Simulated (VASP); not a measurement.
# Dy3O2 (P4/mmm) in VASP: relaxation of cell and atoms with PBE

Aim: the relaxation of cell and atoms of Dy3O2 with PBE.

Everything below comes from runs of VASP 6.6.1. Logs are shortened: lines on timing, memory, paths and dates and some standing lists are left out, and cuts for length are marked.

## Step 1: The cell of the first run

Symmetry: P4/mmm, No. 123, tetragonal system. Conventional cell: a = 5.468 Å, b = 5.468 Å, c = 3.684 Å, α = 90.00°, β = 90.00°, γ = 90.00°. Dy (site symmetry 4/mmm) has 6 Dy at 2.73 to 3.68 Å within 3.7 Å. Dy (site symmetry mmm) has 4 Dy at 2.73 to 3.68 Å and 6 O at 2.73 to 3.30 Å within 3.7 Å. O (site symmetry 4/mmm) has 2 O at 1.84 Å within 2.4 Å. O (site symmetry 4/mmm) has 2 O at 1.84 Å within 2.4 Å.

The cell was generated, and may not be a known phase.

## Step 2: Relaxation of cell and atoms, PBE

INCAR reads:

```
SYSTEM = Dy3O2
PREC = Accurate ; ENCUT = 600
EDIFF = 1E-7 ; ISMEAR = 0
SIGMA = 0.1 ; LREAL = .False.
LASPH = .True. ; NELM = 200
ALGO = Normal ; ISIF = 3
LWAVE = .False. ; LCHARG = .False.
GGA = PE ; IBRION = 2
NSW = 100 ; EDIFFG = -0.01
GGA_COMPAT = .False. ; NELMIN = 4
LMAXMIX = 6
```

KPOINTS reads:

```
Automatic mesh
0
Gamma
  8 8 10
  0 0 0
```

POSCAR reads:

```
Dy3O2
1.0
    5.4680380169      0.0000000000      0.0000000000
    0.0000000000      5.4680380169      0.0000000000
    0.0000000000      0.0000000000      3.6839124149
Dy O
3 2
Direct
    0.5000000000      0.5000000000      0.5000000000
    0.0000000000      0.5000000000      0.5000000000
    0.5000000000      0.0000000000      0.5000000000
    0.0000000000      0.0000000000      0.0000000000
    0.0000000000      0.0000000000      0.5000000000
```

Potentials or basis: VASP PAW PBE potentials, release 64 (Dy_3, O), 4f in core.

On the command line:

```bash
> cat potpaw_PBE.64/Dy_3/POTCAR potpaw_PBE.64/O/POTCAR > POTCAR
> mpirun -np 1 vasp_std > vasp.out
```

OUTCAR:

```text
SYSTEM = Dy3O2
   PREC = Accurate
   ENCUT = 600
   EDIFF = 1E-7
   ISMEAR = 0
   LREAL = .False.
   LASPH = .True.
   NELM = 200
   ISIF = 3
   GGA = PE
   IBRION = 2
   NSW = 100
   EDIFFG = -0.01
   NELMIN = 4

 ion  position               nearest neighbor table
   1  0.500  0.500  0.500-   2 2.73   3 2.73   3 2.73   2 2.73
   2  0.000  0.500  0.500-   1 2.73   5 2.73   5 2.73   1 2.73
   3  0.500  0.000  0.500-   1 2.73   5 2.73   1 2.73   5 2.73
   4  0.000  0.000  0.000-   5 1.84   5 1.84
   5  0.000  0.000  0.500-   4 1.84   4 1.84   2 2.73   3 2.73   2 2.73   3 2.73

  LATTYP: Found a simple tetragonal cell.
 ALAT       =     5.4680380169
 C/A-ratio  =     0.6737174108

  Lattice vectors:

 A1 = (   5.4680380169,   0.0000000000,   0.0000000000)
 A2 = (   0.0000000000,   5.4680380169,   0.0000000000)
 A3 = (   0.0000000000,   0.0000000000,   3.6839124149)

Analysis of symmetry for initial positions (statically):
=====================================================================
 Subroutine PRICEL returns:
 Original cell was already a primitive cell.

 Routine SETGRP: Setting up the symmetry group for a
 simple tetragonal supercell.

 Subroutine GETGRP returns: Found 16 space group operations
 (whereof 16 operations were pure point group operations)
 out of a pool of 16 trial point group operations.

The static configuration has the point symmetry D_4h.

Analysis of symmetry for dynamics (positions and initial velocities):
=====================================================================
 Subroutine PRICEL returns:
 Original cell was already a primitive cell.

 Routine SETGRP: Setting up the symmetry group for a
 simple tetragonal supercell.

 Subroutine GETGRP returns: Found 16 space group operations
 (whereof 16 operations were pure point group operations)
 out of a pool of 16 trial point group operations.

The dynamic configuration has the point symmetry D_4h.

 Subroutine INISYM returns: Found 16 space group operations
 (whereof 16 operations are pure point group operations),
 and found     1 'primitive' translations

----------------------------------------------------------------------------------------

                                     Primitive cell

  volume of cell :     110.1469

  direct lattice vectors                    reciprocal lattice vectors
     5.468038017  0.000000000  0.000000000     0.182880952  0.000000000  0.000000000
     0.000000000  5.468038017  0.000000000     0.000000000  0.182880952  0.000000000
     0.000000000  0.000000000  3.683912415     0.000000000  0.000000000  0.271450536

  length of vectors
     5.468038017  5.468038017  3.683912415     0.182880952  0.182880952  0.271450536

  position of ions in fractional coordinates (direct lattice)
     0.500000000  0.500000000  0.500000000
     0.000000000  0.500000000  0.500000000
     0.500000000  0.000000000  0.500000000
     0.000000000  0.000000000  0.000000000
     0.000000000  0.000000000  0.500000000

  ion indices of the primitive-cell ions
   primitive index   ion index
                 1           1
                 2           2
                 3           3
                 4           4
                 5           5

----------------------------------------------------------------------------------------

 KPOINTS: Automatic mesh

Automatic generation of k-mesh.
 Grid dimensions read from file:
 generate k-points for:    8    8   10

 Generating k-lattice:

  Cartesian coordinates                     Fractional coordinates (reciprocal lattice)
     0.022860119  0.000000000  0.000000000     0.125000000  0.000000000  0.000000000
     0.000000000  0.022860119  0.000000000     0.000000000  0.125000000  0.000000000
     0.000000000  0.000000000  0.027145054     0.000000000  0.000000000  0.100000000

  Length of vectors
     0.022860119  0.022860119  0.027145054

  Shift w.r.t. Gamma in fractional coordinates (k-lattice)
     0.000000000  0.000000000  0.000000000

 Subroutine IBZKPT returns following result:
 ===========================================

 Found     90 irreducible k-points:

 Following reciprocal coordinates:
            Coordinates               Weight
  0.000000  0.000000  0.000000      1.000000
  0.125000  0.000000  0.000000      4.000000
  0.250000  0.000000  0.000000      4.000000
  0.375000  0.000000  0.000000      4.000000
  0.500000  0.000000  0.000000      2.000000
  0.125000  0.125000  0.000000      4.000000
[... 16 lines left out ...]
  0.375000  0.125000  0.100000     16.000000
  0.500000  0.125000  0.100000      8.000000
 [... further k-points ...]
   k-points           NKPTS =     90   k-points in BZ     NKDIM =     90   number of bands    NBANDS=     23
   number of dos      NEDOS =    301   number of ions     NIONS =      5
   total plane-waves  NPLWV =  69120
   dimension x,y,z NGX =    48 NGY =   48 NGZ =   30
   dimension x,y,z NGXF=    96 NGYF=   96 NGZF=   60
   ions per type =               3   2
   NGX,Y,Z   is equivalent  to a cutoff of  14.59, 14.59, 13.54 a.u.
   NGXF,Y,Z  is equivalent  to a cutoff of  29.19, 29.19, 27.08 a.u.
 SYSTEM =  Dy3O2
   PREC   = accura    normal or accurate (medium, high low for compatibility)
   ISTART =      0    job   : 0-new  1-cont  2-samecut
   ICHARG =      2    charge: 1-file 2-atom 10-const
   ISPIN  =      1    spin polarized calculation?
   LNONCOLLINEAR =      F non collinear calculations
   LSORBIT =      F    spin-orbit coupling
   LASPH  =      T    aspherical Exc in radial PAW
   ENCUT  =  600.0 eV  44.10 Ry    6.64 a.u.  10.92 10.92  7.36*2*pi/ulx,y,z
   NELM   =    200;   NELMIN=  4; NELMDL= -5     # of ELM steps
   EDIFF  = 0.1E-06   stopping-criterion for ELM
   LREAL  =      F    real-space projection
   EDIFFG = -.1E-01   stopping-criterion for IOM
   NSW    =    100    number of steps for IOM
   IBRION =      2    ionic relax: 0-MD 1-quasi-New 2-CG
   NFREE  =      1    steps in history (QN), initial steepest desc. (CG)
   ISIF   =      3    stress and relaxation
   ISYM   =      2    0-nonsym 1-usesym 2-fastsym
   POTIM  = 0.5000    time-step for ionic-motion
   TEBEG  =    0.0;   TEEND  =   0.0 temperature during run
   PSTRESS=    0.0 pullay stress
   NELECT =      39.0000    total number of electrons
   NUPDOWN=      -1.0000    fix difference up-down
   EMIN   =  10.00;   EMAX   =-10.00  energy-range for DOS
   EFERMI =   0.00;   METHOD = LEGACY
   ISMEAR =     0;   SIGMA  =   0.10  broadening in eV -4-tet -1-fermi 0-gaus
   EFERMI_NEDOS =   21; number of points for ismear=-14 and -15
   IALGO  =     38    algorithm
   IMIX   =      4    mixing-type and parameters
     AMIX     =   0.40;   BMIX     =  1.00
     AMIX_MAG =   1.60;   BMIX_MAG =  1.00
  volume/ion in A,a.u.               =      22.03       148.66
  Fermi-wavevector in a.u.,A,eV,Ry     =   1.158170  2.188624 18.250275  1.341357
  Thomas-Fermi vector in A             =   2.294775
   LORBIT       =      0    0 simple, 1 ext, 2 COOP (PROOUT), +10 PAW based schemes
   GGA     = PE    functional components
   LHFCALC =     F    Hartree Fock is set to
   AEXX    =    0.0000 exact exchange contribution
   IVDW    =     0    specifies the selected vdW correction
   LEPSILON=     F    determine dielectric tensor
   LRPA    =     F    only Hartree local field effects (RPA)
 conjugate gradient relaxation of ions
 non-spin polarized calculation
 Gauss-broadening in eV      SIGMA  =   0.10
  energy-cutoff  :      600.00
  volume of cell :      110.15
 maximum number of plane-waves:      3710
 NGX is ok and might be reduce to    48

--------------------------------------- Ionic step        1  -------------------------------------------

 number of electron      38.9999996 magnetization

 Free energy of the ion-electron system (eV)
  ---------------------------------------------------
  ext. energy  EPLUGINS =         0.00000000
  ---------------------------------------------------
  free energy    TOTEN  =       -21.56642518 eV

  energy without entropy =      -21.53759711  energy(sigma->0) =      -21.55201115

------------------------ aborting loop because EDIFF is reached ----------------------------------------

  FORCE on cell =-STRESS in cart. coord.  units (eV):
  Direction    XX          YY          ZZ          XY          YZ          ZX
  --------------------------------------------------------------------------------------
  -------------------------------------------------------------------------------------
  Total       -0.0739969     -0.0739969     -1.4416996      0.0000000     -0.0000000      0.0000000
  in kB       -1.0763459     -1.0763459    -20.9707041      0.0000000     -0.0000000      0.0000000
  external PRESSURE =      -7.7077986 kB  Pullay stress =       0.0000000 kB

 VOLUME and BASIS-vectors are now :
 -----------------------------------------------------------------------------
  energy-cutoff  :      600.00
  volume of cell :      110.15
      direct lattice vectors                 reciprocal lattice vectors
     5.468038017  0.000000000  0.000000000     0.182880952  0.000000000  0.000000000
     0.000000000  5.468038017  0.000000000     0.000000000  0.182880952  0.000000000
     0.000000000  0.000000000  3.683912415     0.000000000  0.000000000  0.271450536

 POSITION                                       TOTAL-FORCE (eV/Angst)
 -----------------------------------------------------------------------------------
      2.73402      2.73402      1.84196         0.000000      0.000000      0.000000
      0.00000      2.73402      1.84196         0.000000      0.000000      0.000000
      2.73402      0.00000      1.84196         0.000000      0.000000      0.000000
      0.00000      0.00000      0.00000         0.000000      0.000000      0.000000
      0.00000      0.00000      1.84196         0.000000      0.000000      0.000000
 -----------------------------------------------------------------------------------
    total drift:                                0.000000      0.000000     -0.000000

  FREE ENERGIE OF THE ION-ELECTRON SYSTEM (eV)
  ---------------------------------------------------
  free  energy   TOTEN  =       -21.5664251776 eV

  energy  without entropy=      -21.5375971126  energy(sigma->0) =      -21.55201115

--------------------------------------- Ionic step        2  -------------------------------------------

 number of electron      38.9999995 magnetization

 Free energy of the ion-electron system (eV)
  ---------------------------------------------------
  ext. energy  EPLUGINS =         0.00000000
  ---------------------------------------------------
  free energy    TOTEN  =       -21.57694613 eV

  energy without entropy =      -21.54839333  energy(sigma->0) =      -21.56266973

 E-fermi :   2.8672     XC(G=0):  -9.9886

 val. band max:        2.8546786366   @ k =   0.3750   0.3750   0.0000
 cond. band min:       2.8676776232   @ k =   0.5000   0.3750   0.0000
 fundamental gap:      0.0129989866
 Fermi energy:         2.8672130717

 k-point     1 :       0.0000    0.0000    0.0000
  band No.  band energies     occupation
      1     -21.9411      2.00000
      2     -21.9411      2.00000
      3     -20.5915      2.00000
      4     -20.4983      2.00000
      5     -20.4983      2.00000
      6     -20.4940      2.00000
[... 15 lines left out ...]
     22       3.8846      0.00000
     23       3.8846      0.00000

 k-point     2 :       0.1250    0.0000    0.0000
  band No.  band energies     occupation
      1     -21.9385      2.00000
      2     -21.8506      2.00000
      3     -20.5857      2.00000
      4     -20.5066      2.00000
      5     -20.5006      2.00000
      6     -20.4951      2.00000
[... 564 lines left out ...]
 k-point    24 :       0.5000    0.1250    0.1000
  band No.  band energies     occupation
      1     -21.8292      2.00000
      2     -20.9168      2.00000
      3     -20.6495      2.00000
      4     -20.5666      2.00000
      5     -20.5343      2.00000
      6     -20.4998      2.00000
[... 15 lines left out ...]
     22       4.2563      0.00000
     23       4.4882      0.00000

 [... further k-points ...]

------------------------ aborting loop because EDIFF is reached ----------------------------------------

  FORCE on cell =-STRESS in cart. coord.  units (eV):
  Direction    XX          YY          ZZ          XY          YZ          ZX
  --------------------------------------------------------------------------------------
  -------------------------------------------------------------------------------------
  Total        0.0230509      0.0230509     -0.0222155      0.0000000      0.0000000     -0.0000000
  in kB        0.3405108      0.3405108     -0.3281692      0.0000000      0.0000000     -0.0000000
  external PRESSURE =       0.1176175 kB  Pullay stress =       0.0000000 kB

 VOLUME and BASIS-vectors are now :
 -----------------------------------------------------------------------------
  energy-cutoff  :      600.00
  volume of cell :      108.46
      direct lattice vectors                 reciprocal lattice vectors
     5.464134048  0.000000000  0.000000000     0.183011616  0.000000000  0.000000000
     0.000000000  5.464134048  0.000000000    -0.000000000  0.183011616  0.000000000
    -0.000000000 -0.000000000  3.632668151    -0.000000000  0.000000000  0.275279755

 POSITION                                       TOTAL-FORCE (eV/Angst)
 -----------------------------------------------------------------------------------
      2.73207      2.73207      1.81633         0.000000      0.000000      0.000000
     -0.00000      2.73207      1.81633         0.000000      0.000000      0.000000
      2.73207     -0.00000      1.81633        -0.000000     -0.000000      0.000000
      0.00000      0.00000      0.00000        -0.000000     -0.000000      0.000000
     -0.00000     -0.00000      1.81633        -0.000000     -0.000000      0.000000
 -----------------------------------------------------------------------------------
    total drift:                                0.000000      0.000000     -0.000000

  FREE ENERGIE OF THE ION-ELECTRON SYSTEM (eV)
  ---------------------------------------------------
  free  energy   TOTEN  =       -21.5769461320 eV

  energy  without entropy=      -21.5483933325  energy(sigma->0) =      -21.56266973

 reached required accuracy - stopping structural energy minimisation
```

It took 7.9 min on 1 thread of Intel Xeon Platinum 8259CL at 2.50GHz (Skylake/Cascade Lake), shared host; peak memory 0.43 GiB.

What came out:

```
Free energy                           : -21.5769 eV
Relaxed volume                        : 21.69 Å³/atom
Relaxed cell                          : a = 5.464 Å, b = 5.464 Å, c = 3.633 Å, α = 90.00°, β = 90.00°, γ = 90.00°
Space group after relaxing (to 0.1 Å) : P4/mmm (No. 123)
Energy gained by relaxing             : 2.1 meV/atom
Ionic steps                           : 2
Pressure after relaxing               : 0.0 GPa
Band gap on the k mesh                : zero (an odd number of electrons rules out a gap without spin polarisation)
```

The path:
```tsv
step	energy change (eV)	largest force (eV/Å)	pressure (GPa)	volume (Å³)
1	0.0000	0.0000	-0.77	110.15
2	-0.0105	0.0000	0.01	108.46
```

Final structure:
```
Dy O
1.0
     5.46413    0.00000    0.00000
     0.00000    5.46413    0.00000
     0.00000    0.00000    3.63267
Dy O
3 2
Direct
  0.50000 0.50000 0.50000
  0.00000 0.50000 0.50000
  0.50000 0.00000 0.50000
  0.00000 0.00000 0.00000
  0.00000 0.00000 0.50000
```

Caveat: spin-orbit coupling is left out, which moves the levels of the heavy elements; the 4f electrons are frozen in the core, so they carry no moment and show no levels; the run has no spin polarisation. With open d or f shells a metallic result of PBE can be an artefact of self-interaction; +U or a hybrid may open a gap.
